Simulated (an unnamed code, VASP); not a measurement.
Two plane-wave programs on Sn

INCAR

```
PREC = Accurate
ENCUT = 600
EDIFF = 1E-6
ISMEAR = -1
SIGMA = 0.05
LREAL = F
LASPH = T
NELM = 100
ALGO = Normal
ISIF = 3
LWAVE = F
LCHARG = F
GGA = PE
IVDW = 12
IBRION = 2
NSW = 60
EDIFFG = -0.01
```

Contents of KPOINTS:

```
regular mesh
0
Gamma
  9 9 9
```

POSCAR

```
Sn
1.0
   -2.9401404553      2.9401404553      1.5993019889
    2.9401404553     -2.9401404553      1.5993019889
    2.9401404553      2.9401404553     -1.5993019889
Sn
2
Direct
    0.0000000000      0.0000000000      0.0000000000
    0.7500000000      0.2500000000      0.5000000000
```

Contents of input.yaml:

```yaml
crystal:
  lattice:
    - [-2.9401404553, 2.9401404553, 1.5993019889]
    - [2.9401404553, -2.9401404553, 1.5993019889]
    - [2.9401404553, 2.9401404553, -1.5993019889]
  atoms:
    - { symbol: Sn, position: [0.0, 0.0, 0.0] }
    - { symbol: Sn, position: [0.75, 0.25, 0.5] }
hamiltonian:
  xc: pbe
  pseudopotentials: { kind: paw }
  dispersion: d3bj
kpoints:
  mp_grid: { grid: [9, 9, 9] }
scf:
  occupations: { method: fermi_dirac, width: 0.05 }
output:
  forces: true
  stress: true
  eigenvalues: true
relax:
  f_tol: 0.01
  max_steps: 40
  cell: { stress_tol: 0.05 }
```

Alike in both runs: task relaxation of cell and atoms; functional PBE; dispersion D3(BJ); k mesh 9 × 9 × 9; occupations fermi-dirac, width 0.05 eV; no spin polarisation.

```csv
,VASP,unnamed code
version,VASP 6.6.1,unnamed code
potentials or method,"VASP PAW PBE potentials, release 64 (Sn_d)",unnamed-code PAW
plane-wave cutoff (eV),600,420
valence electrons in the cell,28,28
```

```csv
,VASP,unnamed code,unnamed code less VASP
"gap on the k mesh at the Fermi level, each at its own relaxed structure (eV)",none,none,-
relaxed volume (Å³/atom),27.21,27.22,+0.007
relaxed length of the cell vector where the two differ most in proportion (Å),4.437,4.436,-0.0009
```

A gap of «none» marks a metal or a gap that the smearing closes.

Noted on the unnamed code's run: the plane-wave basis is chosen anew once the cell has moved, so the energies of steps on either side of that aren't comparable.

How long it took:

- unnamed code: 4.3 s of wall time on 2 threads of an Intel Xeon 6975P-C (Granite Rapids), started by `dft run input.yaml --threads 2 --pin off --max-ram 5632MiB --backend cpu --events-out ev --progress --plain --runs-dir out`.

Each time is that of a single run on a shared host, so it is rough. The unnamed code's time covers its whole relaxation, of 4 steps. The unnamed code was a development build. These times show the scale of the cost.
